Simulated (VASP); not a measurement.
Write the native input for VASP 6.6.1 that does the following.

- Task: single point
- Functional: PBE
- Potentials or basis: VASP PAW PBE potentials, release 64 (C)
- Cutoff: 600 eV
- k mesh: 10 × 10 × 10
- Occupations: gaussian, width 0.1 eV
- Spin: no spin polarisation
- Dipole correction: no
- Further INCAR settings: ALGO = Normal; EDIFF = 1e-06; NBANDS = 21

The structure of C lies in POSCAR:

```
C
1.0
    0.0000000000      3.3503066639      3.3503066639
    3.3503066639      0.0000000000      3.3503066639
    3.3503066639      3.3503066639      0.0000000000
C
6
Direct
    0.1250000000      0.1250000000      0.1250000000
    0.1250000000      0.1250000000      0.6250000000
    0.1250000000      0.6250000000      0.1250000000
    0.6250000000      0.1250000000      0.1250000000
    0.2500000000      0.2500000000      0.2500000000
    0.0000000000      0.0000000000      0.0000000000
```

The cell was generated, and may not be a known phase.

These files were run (other wordings do the same):

INCAR

```
  PREC = Accurate
  ENCUT = 600
  EDIFF = 1E-6
  ISMEAR = 0
  SIGMA = 0.1
  LREAL = False
  LASPH = True
  NELM = 120
  ALGO = Normal
  ISIF = 2
  LWAVE = False
  LCHARG = False
  GGA = PE
  NBANDS = 21
  GGA_COMPAT = False
```

KPOINTS

```
Automatic mesh
0
Gamma
  10 10 10
```

Potentials or basis: VASP PAW PBE potentials, release 64 (C).

Run with:

```bash
$ cat potpaw_PBE.64/C/POTCAR > POTCAR
$ mpirun -np 1 vasp_std > vasp.out
```

It gave:

```yaml
Pressure: -0.1 GPa
Band_gap_on_the_k_mesh: zero (bands 12 and 13 overlap by 0.90 eV)
```

It took 85 s on 1 thread of Intel Xeon 8481C, with other jobs on the host, peak memory 0.26 GiB.
